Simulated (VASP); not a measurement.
The system is AlAs.

```
As Al
1.0
     0.00000    2.86765    2.86765
     2.86765    0.00000    2.86765
     2.86765    2.86765    0.00000
As Al
1 1
Direct
  0.75000 0.75000 0.75000
  0.00000 0.00000 0.00000
```

Base run:

* Program: VASP 6.6.1
* Functional: PBEsol
* Potentials or basis: VASP PAW PBE potentials, release 64 (As, Al)
* Cutoff: 500 eV
* k mesh: 8 × 8 × 8
* Occupations: fermi-dirac, width 0.05 eV
* Spin: no spin polarisation

Its results: band gap on the k mesh 1.38 eV, indirect (least direct gap 1.68 eV); pressure -1.9 GPa.

Problem. After a change of settings the same cell gave: band gap on the k mesh 1.85 eV, indirect (least direct gap 2.37 eV); pressure -2.2 GPa. Which change was it?
A. functional from PBEsol to PBE exchange alone
B. functional from PBEsol to LDA; potentials or basis from VASP PAW PBE potentials, release 64 (As, Al) to VASP PAW LDA potentials, release 64 (As, Al)
C. functional from PBEsol to RPBE; dispersion from none to D4
D. functional from PBEsol to r2SCAN; cutoff from 500 eV to 550 eV

Solution. D.

r2SCAN gives the wider gap, since meta-GGAs in the generalised Kohn-Sham scheme recover part of the derivative discontinuity.

Caveats: the PAW data sets were made with another functional, which shifts forces and pressure a little.

Cost: 6 timed runs behind this (inputs of 2 atoms) needed 11 to 39 s of wall time each (median 27 s), on one MPI rank of various AMD EPYC and Intel Xeon processors. For example: PBE+D3(BJ) single point, 11 s; PBEsol single point, 17 s; LDA single point, 29 s; RPBE+D4 single point, 39 s. The times give a sense of scale, and aren't a controlled comparison. The hosts were shared, so the times are rough.
